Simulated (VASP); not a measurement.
# GaN: single point with r2SCAN

The system is GaN.

```
CELL_PARAMETERS angstrom
0.00000 2.24894 2.23770
2.24894 0.00000 2.23770
2.24894 2.24894 0.00000
ATOMIC_POSITIONS crystal
Ga 0.00000 0.00000 0.00000
N 0.25000 0.25000 0.25000
```

This cell differs from its parent crystal: z stretched by -0.5 %, x and y held.

```yaml
Program: VASP 6.6.1
Task: single point
Functional: r2SCAN
Potentials_or_basis: VASP PAW PBE potentials, release 64 (Ga_d, N)
Cutoff: 660 eV
k_mesh: 10 × 10 × 10
Occupations: gaussian, width 0.01 eV
Spin: no spin polarisation
```

| Property | Result |
| --- | --- |
| Pressure | 2.3 GPa |
| Band gap on the k mesh | 2.18 eV |

Stress tensor (GPa, compression positive):
```
2.06 0.00 0.00
0.00 2.06 0.00
0.00 0.00 2.70
```

Levels at points of the mesh, in eV from the valence-band top:
| k point | band 5 | band 6 | band 7 | band 8 | band 9 | band 10 | band 11 | band 12 | band 13 | band 14 |
| --- | --- | --- | --- | --- | --- | --- | --- | --- | --- | --- |
| (0.00, 0.00, 0.00) | -13.49 | -13.49 | -0.02 | -0.02 | 0.00 | 2.18 | 11.05 | 11.07 | 11.07 | 18.70 |
| (0.50, 0.00, 0.00) | -13.44 | -12.36 | -7.24 | -1.05 | -1.01 | 5.23 | 9.49 | 11.01 | 11.08 | 16.59 |
| (0.50, 0.50, 0.00) | -13.41 | -11.97 | -6.24 | -2.86 | -2.86 | 3.73 | 7.24 | 12.70 | 15.03 | 15.03 |
| (0.50, 0.00, 0.50) | -13.41 | -11.99 | -6.30 | -2.83 | -2.82 | 3.77 | 7.32 | 12.62 | 15.00 | 15.12 |

Run time: 2.5 min on 1 thread of Intel Xeon 8481C (shared host), peak memory 0.2 GiB.

Caveat: the cell differs from its parent crystal (z stretched by -0.5 %, x and y held); the PAW data sets were made with another functional, which shifts forces and pressure a little.
